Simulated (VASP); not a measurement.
# Ti2C (R-3m) in VASP: further runs, part 2 of 2

VASP 6.6.1. The steps go on from the part before.

**3. Single point, PBEsol (biaxial strain in the a-b plane: -1.5 %)**

Contents of INCAR:

```
PREC = Accurate
ENCUT = 520
EDIFF = 1E-6
ISMEAR = 0
SIGMA = 0.1
LREAL = F
LASPH = T
NELM = 100
ALGO = Normal
ISIF = 2
LWAVE = F
LCHARG = F
GGA = PS
NBANDS = 68
```

Contents of KPOINTS:

```
regular mesh
0
Gamma
  8 8 8
```

Contents of POSCAR:

```
Ti2C
1.0
    0.0000000000      4.2104513302      4.2104513302
    4.2104513302      0.0000000000      4.2104513302
    4.2788444483      4.2788444483     -0.0683931181
Ti C
8 4
Direct
    0.8572739435      0.3809086855      0.3809086855
    0.3809086855      0.3809086855      0.3809086855
    0.3809086855      0.3809086855      0.8572739435
    0.8690913145      0.3927260565      0.8690913145
    0.8690913145      0.8690913145      0.8690913145
    0.3927260565      0.8690913145      0.8690913145
    0.8690913145      0.8690913145      0.3927260565
    0.3809086855      0.8572739435      0.3809086855
    0.6250000000      0.6250000000      0.6250000000
    0.1250000000      0.6250000000      0.6250000000
    0.6250000000      0.6250000000      0.1250000000
    0.6250000000      0.1250000000      0.6250000000
```

Potentials or basis: VASP PAW PBE potentials, release 64 (Ti_sv, C).

Run with:

```
$ cat potpaw_PBE.64/Ti_sv/POTCAR potpaw_PBE.64/C/POTCAR > POTCAR
$ mpirun -np 1 vasp_std > vasp.out
```

OUTCAR:

```text
PREC = Accurate
   ENCUT = 520
   EDIFF = 1E-6
   ISMEAR = 0
   LREAL = F
   LASPH = T
   NELM = 100
   ISIF = 2
   GGA = PS

 ion  position               nearest neighbor table
   1  0.857  0.381  0.381-   9 2.07  12 2.07  11 2.08   8 2.84   2 2.84   3 2.88
   2  0.381  0.381  0.381-  10 2.07  12 2.07  11 2.08   8 2.84   1 2.84   3 2.88
   3  0.381  0.381  0.857-   9 2.07  10 2.07  12 2.07   1 2.88   2 2.88   8 2.88
   4  0.869  0.393  0.869-   9 2.07  10 2.07  11 2.08   6 2.84   5 2.84   7 2.88
   5  0.869  0.869  0.869-  10 2.07  12 2.07  11 2.08   6 2.84   4 2.84   7 2.88
[... 1939 lines left out ...]
 -----------------------------------------------------------------------------
  energy-cutoff  :      520.00
  volume of cell :      152.92
      direct lattice vectors                 reciprocal lattice vectors
     0.000000000  4.210451330  4.210451330    -0.117810572  0.119693658  0.117810572
     4.210451330  0.000000000  4.210451330     0.119693658 -0.117810572  0.117810572
     4.278844448  4.278844448 -0.068393118     0.115927486  0.115927486 -0.115927486

 POSITION                                       TOTAL-FORCE (eV/Angst)
 -----------------------------------------------------------------------------------
      3.23365      5.23936      5.18726        -0.173022      0.249083      0.173022
      3.23365      3.23365      3.18154        -0.173022     -0.173022     -0.249083
      5.27194      5.27194      3.14896         0.045836      0.045836     -0.045836
      5.37226      7.37797      5.25338        -0.249083      0.173022     -0.173022
      7.37797      7.37797      7.25909         0.173022      0.173022      0.249083
      7.37797      5.37226      5.25338         0.173022     -0.249083     -0.173022
      5.33968      5.33968      7.29167        -0.045836     -0.045836      0.045836
      5.23936      3.23365      5.18726         0.249083     -0.173022      0.173022
      5.30581      5.30581      5.22032        -0.000000     -0.000000     -0.000000
      5.30581      3.20058      3.11509        -0.000000     -0.000000      0.000000
      3.16639      3.16639      5.25452        -0.000000     -0.000000     -0.000000
      3.20058      5.30581      3.11509        -0.000000     -0.000000      0.000000
 -----------------------------------------------------------------------------------
    total drift:                               -0.000000     -0.000000      0.000000

  FREE ENERGIE OF THE ION-ELECTRON SYSTEM (eV)
  ---------------------------------------------------
  free  energy   TOTEN  =      -113.7364977503 eV

  energy  without entropy=     -113.7183718986  energy(sigma->0) =     -113.72743482
```

OSZICAR:

```text
N       E                     dE             d eps       ncg     rms          rms(c)
DAV:   1     0.167340310215E+04    0.16734E+04   -0.54362E+04  8960   0.206E+03
DAV:   2     0.143060421594E+03   -0.15303E+04   -0.14910E+04  8840   0.645E+02
DAV:   3    -0.111369587657E+03   -0.25443E+03   -0.24585E+03 13344   0.222E+02
DAV:   4    -0.143276791530E+03   -0.31907E+02   -0.31508E+02 12752   0.731E+01
DAV:   5    -0.145815730613E+03   -0.25389E+01   -0.25353E+01 13944   0.177E+01    0.447E+01
DAV:   6    -0.112887391989E+03    0.32928E+02   -0.24566E+02 11980   0.770E+01    0.117E+01
DAV:   7    -0.113651170538E+03   -0.76378E+00   -0.24958E+01 12056   0.208E+01    0.809E+00
DAV:   8    -0.113702116726E+03   -0.50946E-01   -0.20140E+00 13308   0.644E+00    0.411E+00
DAV:   9    -0.113792129481E+03   -0.90013E-01   -0.11375E+00 13296   0.905E+00    0.218E+00
DAV:  10    -0.113741520953E+03    0.50609E-01   -0.38433E-01 12892   0.446E+00    0.115E+00
DAV:  11    -0.113734585012E+03    0.69359E-02   -0.12128E-01 12352   0.177E+00    0.337E-01
DAV:  12    -0.113736329376E+03   -0.17444E-02   -0.67158E-03 13716   0.414E-01    0.121E-01
DAV:  13    -0.113736483318E+03   -0.15394E-03   -0.10875E-03 12976   0.146E-01    0.426E-02
DAV:  14    -0.113736498410E+03   -0.15091E-04   -0.12663E-04 13092   0.545E-02    0.140E-02
DAV:  15    -0.113736497648E+03    0.76219E-06   -0.14668E-05  9968   0.180E-02    0.493E-03
DAV:  16    -0.113736497750E+03   -0.10267E-06   -0.36472E-06  7924   0.125E-02
   1 F= -.11373650E+03 E0= -.11372743E+03  d E =-.181259E-01
```

It took 11 min on 1 thread of Intel Xeon 6975P-C (Granite Rapids), shared host; peak memory 0.63 GiB.

Results:

* Free energy: -113.7365 eV
* Pressure: 4.5 GPa
* Largest force: 0.349 eV/Å
* Band gap on the k mesh: zero (bands 56 and 57 overlap by 0.47 eV)

Forces in eV/Å, atoms in the order of the input:
```
Ti  -0.173  0.249  0.173
Ti  -0.173 -0.173 -0.249
Ti   0.046  0.046 -0.046
Ti  -0.249  0.173 -0.173
Ti   0.173  0.173  0.249
Ti   0.173 -0.249 -0.173
Ti  -0.046 -0.046  0.046
Ti   0.249 -0.173  0.173
C    0.000  0.000  0.000
C    0.000  0.000  0.000
C    0.000  0.000  0.000
C    0.000  0.000  0.000
```

Levels at points of the mesh, in eV from the Fermi level:
```
           k point  band 53  band 54  band 55  band 56  band 57  band 58  band 59  band 60
(0.00, 0.00, 0.00)    -0.75    -0.63    -0.63     0.34     0.59     0.82     0.82     1.24
(0.50, 0.00, 0.00)    -0.81    -0.77    -0.70    -0.26     0.38     0.72     0.73     0.89
(0.50, 0.50, 0.00)    -0.68    -0.67    -0.51    -0.50     0.34     0.39     0.46     0.49
(0.00, 0.00, 0.50)    -0.81    -0.79    -0.79    -0.36     0.24     0.82     0.82     0.85
```

Caveat: the cell differs from its parent crystal (biaxial strain in the a-b plane: -1.5 %); the cell stands under pressure; the PAW data sets were made with another functional, which shifts forces and pressure a little.

**4. Single point, PBEsol (biaxial strain in the a-b plane: +1.5 %)**

Contents of INCAR:

```
ALGO = Normal
EDIFF = 1E-6
ENCUT = 520
GGA = PS
ISIF = 2
ISMEAR = 0
LASPH = True
LCHARG = False
LREAL = False
LWAVE = False
NBANDS = 68
NELM = 80
PREC = Accurate
SIGMA = 0.1
```

Contents of KPOINTS:

```
k-points
0
Gamma
  8 8 8
```

Edit POSCAR of step 3 so:

```diff
@@ -2,5 +2,5 @@
 1.0
-    0.0000000000      4.2104513302      4.2104513302
-    4.2104513302      0.0000000000      4.2104513302
-    4.2788444483      4.2788444483     -0.0683931181
+    0.0000000000      4.3386884266      4.3386884266
+    4.3386884266      0.0000000000      4.3386884266
+    4.2702953085      4.2702953085      0.0683931181
 Ti C
```

Potentials or basis: VASP PAW PBE potentials, release 64 (Ti_sv, C).

Run with:

```
$ cat potpaw_PBE.64/Ti_sv/POTCAR potpaw_PBE.64/C/POTCAR > POTCAR
$ mpirun -np 1 vasp_std > vasp.out
```

OUTCAR:

```text
EDIFF = 1E-6
   ENCUT = 520
   GGA = PS
   ISIF = 2
   ISMEAR = 0
   LASPH = True
   LREAL = False
   NELM = 80
   PREC = Accurate

 ion  position               nearest neighbor table
   1  0.857  0.381  0.381-  11 2.10   9 2.10  12 2.10   3 2.88
   2  0.381  0.381  0.381-  11 2.10  10 2.10  12 2.10   3 2.88
   3  0.381  0.381  0.857-   9 2.10  10 2.10  12 2.10   1 2.88   2 2.88   8 2.88
   4  0.869  0.393  0.869-  11 2.10   9 2.10  10 2.10   7 2.88
   5  0.869  0.869  0.869-  11 2.10  10 2.10  12 2.10   7 2.88
   6  0.393  0.869  0.869-  11 2.10   9 2.10  12 2.10   7 2.88
   7  0.869  0.869  0.393-   9 2.10  10 2.10  12 2.10   4 2.88   5 2.88   6 2.88
   8  0.381  0.857  0.381-  11 2.10   9 2.10  10 2.10   3 2.88
   9  0.625  0.625  0.625-   1 2.10   4 2.10   6 2.10   8 2.10   7 2.10   3 2.10
  10  0.125  0.625  0.625-   2 2.10   5 2.10   4 2.10   8 2.10   7 2.10   3 2.10
  11  0.625  0.625  0.125-   2 2.10   5 2.10   4 2.10   1 2.10   6 2.10   8 2.10
  12  0.625  0.125  0.625-   2 2.10   5 2.10   1 2.10   6 2.10   3 2.10   7 2.10

  LATTYP: Found a trigonal (rhomboedric) cell.
 ALAT       =     6.0394968054
 COS(alpha) =     0.4839219179

  Lattice vectors:

 A1 = (   4.2702953085,  -0.0683931181,  -4.2702953085)
 A2 = (  -0.0683931181,   4.2702953085,  -4.2702953085)
 A3 = (   4.2702953085,   4.2702953085,   0.0683931181)

Analysis of symmetry for initial positions (statically):
=====================================================================
 Subroutine PRICEL returns:
 Original cell was already a primitive cell.

 Routine SETGRP: Setting up the symmetry group for a
 trigonal (rhombohedral) supercell.

 Subroutine GETGRP returns: Found 12 space group operations
 (whereof  6 operations were pure point group operations)
 out of a pool of 12 trial point group operations.

The static configuration has the point symmetry C_3v.
 The point group associated with its full space group is D_3d.

Analysis of symmetry for dynamics (positions and initial velocities):
=====================================================================
 Subroutine PRICEL returns:
 Original cell was already a primitive cell.

 Routine SETGRP: Setting up the symmetry group for a
 trigonal (rhombohedral) supercell.

 Subroutine GETGRP returns: Found 12 space group operations
 (whereof  6 operations were pure point group operations)
 out of a pool of 12 trial point group operations.

The dynamic configuration has the point symmetry C_3v.
 The point group associated with its full space group is D_3d.

 Subroutine INISYM returns: Found 12 space group operations
 (whereof  6 operations are pure point group operations),
 and found     1 'primitive' translations

----------------------------------------------------------------------------------------

                                     Primitive cell

  volume of cell :     159.4825

  direct lattice vectors                    reciprocal lattice vectors
     0.000000000  4.338688427  4.338688427    -0.116172511  0.114311890  0.116172511
     4.338688427  0.000000000  4.338688427     0.114311890 -0.116172511  0.116172511
     4.270295308  4.270295308  0.068393118     0.118033131  0.118033131 -0.118033131
[... 87 lines left out ...]
   number of dos      NEDOS =    301   number of ions     NIONS =     12
   total plane-waves  NPLWV = 110592
   dimension x,y,z NGX =    48 NGY =   48 NGZ =   48
   dimension x,y,z NGXF=    96 NGYF=   96 NGZF=   96
   ions per type =               8   4
   NGX,Y,Z   is equivalent  to a cutoff of  13.01, 13.01, 13.21 a.u.
   NGXF,Y,Z  is equivalent  to a cutoff of  26.01, 26.01, 26.43 a.u.
 SYSTEM =  unknown system
   PREC   = accura    normal or accurate (medium, high low for compatibility)
   ISTART =      0    job   : 0-new  1-cont  2-samecut
   ICHARG =      2    charge: 1-file 2-atom 10-const
   ISPIN  =      1    spin polarized calculation?
   LNONCOLLINEAR =      F non collinear calculations
   LSORBIT =      F    spin-orbit coupling
   LASPH  =      T    aspherical Exc in radial PAW
   ENCUT  =  520.0 eV  38.22 Ry    6.18 a.u.  11.41 11.41 11.23*2*pi/ulx,y,z
   NELM   =     80;   NELMIN=  2; NELMDL= -5     # of ELM steps
   EDIFF  = 0.1E-05   stopping-criterion for ELM
   LREAL  =      F    real-space projection
   EDIFFG = 0.1E-04   stopping-criterion for IOM
   NSW    =      0    number of steps for IOM
   IBRION =     -1    ionic relax: 0-MD 1-quasi-New 2-CG
   NFREE  =      0    steps in history (QN), initial steepest desc. (CG)
   ISIF   =      2    stress and relaxation
   ISYM   =      2    0-nonsym 1-usesym 2-fastsym
   POTIM  = 0.5000    time-step for ionic-motion
   TEBEG  =    0.0;   TEEND  =   0.0 temperature during run
   PSTRESS=    0.0 pullay stress
   NELECT =     112.0000    total number of electrons
   NUPDOWN=      -1.0000    fix difference up-down
   EMIN   =  10.00;   EMAX   =-10.00  energy-range for DOS
   EFERMI =   0.00;   METHOD = LEGACY
   ISMEAR =     0;   SIGMA  =   0.10  broadening in eV -4-tet -1-fermi 0-gaus
   EFERMI_NEDOS =   21; number of points for ismear=-14 and -15
   IALGO  =     38    algorithm
   IMIX   =      4    mixing-type and parameters
     AMIX     =   0.40;   BMIX     =  1.00
     AMIX_MAG =   1.60;   BMIX_MAG =  1.00
  volume/ion in A,a.u.               =      13.29        89.69
  Fermi-wavevector in a.u.,A,eV,Ry     =   1.455157  2.749848 28.810088  2.117482
  Thomas-Fermi vector in A             =   2.572224
   LORBIT       =      0    0 simple, 1 ext, 2 COOP (PROOUT), +10 PAW based schemes
   GGA     = PS    functional components
   LHFCALC =     F    Hartree Fock is set to
   AEXX    =    0.0000 exact exchange contribution
   IVDW    =     0    specifies the selected vdW correction
   LEPSILON=     F    determine dielectric tensor
   LRPA    =     F    only Hartree local field effects (RPA)
 non-spin polarized calculation
 Gauss-broadening in eV      SIGMA  =   0.10
  energy-cutoff  :      520.00
  volume of cell :      159.48
 maximum number of plane-waves:      4335
 NGX is ok and might be reduce to    48

 number of electron     112.0000007 magnetization

 Free energy of the ion-electron system (eV)
  ---------------------------------------------------
  ext. energy  EPLUGINS =         0.00000000
  ---------------------------------------------------
  free energy    TOTEN  =      -113.75017240 eV

  energy without entropy =     -113.72998185  energy(sigma->0) =     -113.74007713

 E-fermi :   8.0955     XC(G=0): -11.9130

 val. band max:        8.0612775507   @ k =  -0.1250   0.0000   0.2500
 cond. band min:       8.1018357605   @ k =   0.2500   0.0000   0.0000
 fundamental gap:      0.0405582097
 Fermi energy:         8.0954879462

 k-point     1 :       0.0000    0.0000    0.0000
  band No.  band energies     occupation
      1     -48.3704      2.00000
      2     -48.2935      2.00000
      3     -48.2904      2.00000
      4     -48.2904      2.00000
      5     -48.2665      2.00000
      6     -48.2627      2.00000
[... 1693 lines left out ...]
     67      10.3718      0.00000
     68      10.5738      0.00000

 [... further k-points ...]

------------------------ aborting loop because EDIFF is reached ----------------------------------------

  FORCE on cell =-STRESS in cart. coord.  units (eV):
  Direction    XX          YY          ZZ          XY          YZ          ZX
  --------------------------------------------------------------------------------------
  -------------------------------------------------------------------------------------
  Total       -3.6836178     -3.6836178     -3.6836178      1.9844944     -1.9844944     -1.9844944
  in kB      -37.0059999    -37.0059999    -37.0059999     19.9364334    -19.9364334    -19.9364334
  external PRESSURE =     -37.0059999 kB  Pullay stress =       0.0000000 kB

 VOLUME and BASIS-vectors are now :
 -----------------------------------------------------------------------------
  energy-cutoff  :      520.00
  volume of cell :      159.48
      direct lattice vectors                 reciprocal lattice vectors
     0.000000000  4.338688427  4.338688427    -0.116172511  0.114311890  0.116172511
     4.338688427  0.000000000  4.338688427     0.114311890 -0.116172511  0.116172511
     4.270295308  4.270295308  0.068393118     0.118033131  0.118033131 -0.118033131

 POSITION                                       TOTAL-FORCE (eV/Angst)
 -----------------------------------------------------------------------------------
      3.27924      5.34604      5.39814         0.133981     -0.206270     -0.133981
      3.27924      3.27924      3.33134         0.133981      0.133981      0.206270
      5.31346      5.31346      3.36392        -0.013041     -0.013041      0.013041
      5.41519      7.48199      5.53407         0.206270     -0.133981      0.133981
      7.48199      7.48199      7.60087        -0.133981     -0.133981     -0.206270
      7.48199      5.41519      5.53407        -0.133981      0.206270      0.133981
      5.44777      5.44777      7.56829         0.013041      0.013041     -0.013041
      5.34604      3.27924      5.39814        -0.206270      0.133981     -0.133981
      5.38061      5.38061      5.46611        -0.000000     -0.000000      0.000000
      5.38061      3.21127      3.29676        -0.000000     -0.000000      0.000000
      3.24547      3.24547      5.43191        -0.000000     -0.000000      0.000000
      3.21127      5.38061      3.29676        -0.000000     -0.000000      0.000000
 -----------------------------------------------------------------------------------
    total drift:                               -0.000000     -0.000000      0.000000

  FREE ENERGIE OF THE ION-ELECTRON SYSTEM (eV)
  ---------------------------------------------------
  free  energy   TOTEN  =      -113.7501724036 eV

  energy  without entropy=     -113.7299818516  energy(sigma->0) =     -113.74007713
```

Run time: 14 min. Hardware: 1 thread of AMD EPYC 9R45 (Zen 5), shared host; peak memory 0.61 GiB.

Results:

```
Free energy            : -113.7502 eV
Pressure               : -3.7 GPa
Largest force          : 0.280 eV/Å
Band gap on the k mesh : zero (bands 56 and 57 overlap by 0.39 eV)
```

Forces in eV/Å, atoms in the order of the input:
```
Ti   0.134 -0.206 -0.134
Ti   0.134  0.134  0.206
Ti  -0.013 -0.013  0.013
Ti   0.206 -0.134  0.134
Ti  -0.134 -0.134 -0.206
Ti  -0.134  0.206  0.134
Ti   0.013  0.013 -0.013
Ti  -0.206  0.134 -0.134
C    0.000  0.000  0.000
C    0.000  0.000  0.000
C    0.000  0.000  0.000
C    0.000  0.000  0.000
```

Levels at points of the mesh, in eV from the Fermi level:
| k point | band 54 | band 55 | band 56 | band 57 | band 58 | band 59 |
| --- | --- | --- | --- | --- | --- | --- |
| (0.00, 0.00, 0.00) | -0.72 | -0.60 | 0.28 | 0.63 | 0.63 | 0.86 |
| (0.50, 0.00, 0.00) | -0.75 | -0.68 | -0.28 | 0.30 | 0.69 | 0.71 |
| (0.50, 0.50, 0.00) | -0.61 | -0.48 | -0.48 | 0.33 | 0.37 | 0.44 |
| (0.00, 0.00, 0.50) | -0.67 | -0.67 | -0.19 | 0.43 | 0.75 | 0.75 |

Caveat: the cell differs from its parent crystal (biaxial strain in the a-b plane: +1.5 %); the cell stands under tension; the PAW data sets were made with another functional, which shifts forces and pressure a little.

**5. Summary**

| cell | gap on the mesh (eV) | pressure (GPa) | largest force (eV/Å) |
| --- | --- | --- | --- |
| a = 5.954, b = 5.954, c = 6.042 Å, angles 60.5, 60.5, 60.0°, 12 atoms, atomic positions A | none | 3.9 | 0.03 |
| a = 5.954, b = 5.954, c = 6.052 Å, angles 60.5, 60.5, 60.0°, 12 atoms, atomic positions B | none | 4.5 | 0.35 |
| a = 6.136, b = 6.136, c = 6.039 Å, angles 59.5, 59.5, 60.0°, 12 atoms, atomic positions B | none | -3.7 | 0.28 |

Alike in all rows: task single point; level PBEsol; potentials or basis VASP PAW PBE potentials, release 64 (Ti_sv, C); no spin polarisation; k mesh 8 × 8 × 8; cutoff (eV) 520; smearing gaussian 0.1 eV.

Caveats: the PAW data sets were made with another functional, which shifts forces and pressure a little; the cell stands under pressure (at least some runs); the cell stands under tension (at least some runs).

Absolute energies hang on the potentials; compare differences alone.

The gap in the log of VASP goes by the Fermi energy; the results here count the filled bands.